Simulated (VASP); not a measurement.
Here is a VASP 6.6.1 calculation.

The input INCAR:

```
SYSTEM = Zr3AlN3
PREC = Accurate
ENCUT = 600
EDIFF = 1E-6
ISMEAR = 0
SIGMA = 0.15
LREAL = .False.
LASPH = .True.
NELM = 120
ALGO = Normal
ISIF = 2
LWAVE = .False.
LCHARG = .False.
GGA = PE
NBANDS = 36
GGA_COMPAT = .False.
```

The input KPOINTS:

```
Automatic mesh
0
Gamma
  4 4 2
  0 0 0
```

File POSCAR:

```
Zr3AlN3
1.0
    3.1898740928      0.0000000000      0.0000000000
   -1.5949370464      2.7625119992      0.0000000000
    0.0000000000      0.0000000000     10.3852889350
Zr Al N
3 1 3
Direct
    0.3333333333      0.6666666667      0.7553967924
    0.6666666667      0.3333333333      0.4949563345
    0.3333333333      0.6666666667      0.2414244245
    0.0000000000      0.0000000000      0.0013641935
    0.6666666667      0.3333333333      0.8924701586
    0.0000000000      0.0000000000      0.6318178636
    0.0000000000      0.0000000000      0.3625702328
```

Potentials or basis: VASP PAW PBE potentials, release 64 (Zr_sv, Al, N).

Command:

```bash
$ cat potpaw_PBE.64/Zr_sv/POTCAR potpaw_PBE.64/Al/POTCAR potpaw_PBE.64/N/POTCAR > POTCAR
$ mpirun -np 1 vasp_std > vasp.out
```

**Question.** Estimate the pressure.

**Answer.** -0.1 GPa.

**Question.** Estimate the band gap on the k mesh.

**Answer.** Zero (bands 27 and 28 overlap by 0.75 eV).

**Question.** What does it give for the largest force?

**Answer.** 0.036 eV/Å.

Stress tensor (GPa, compression positive):
```
-0.21  0.00  0.00
 0.00 -0.21  0.00
 0.00  0.00  0.08
```

Caveat: the k points lie up to 0.57 Å⁻¹ apart, too coarse for converged energies and pressures of a metal.

Run time: the PBE single point behind this (7 atoms in its input) took 48 s of wall time on one MPI rank of Intel Xeon 8481C. The host was shared, so the time is rough.
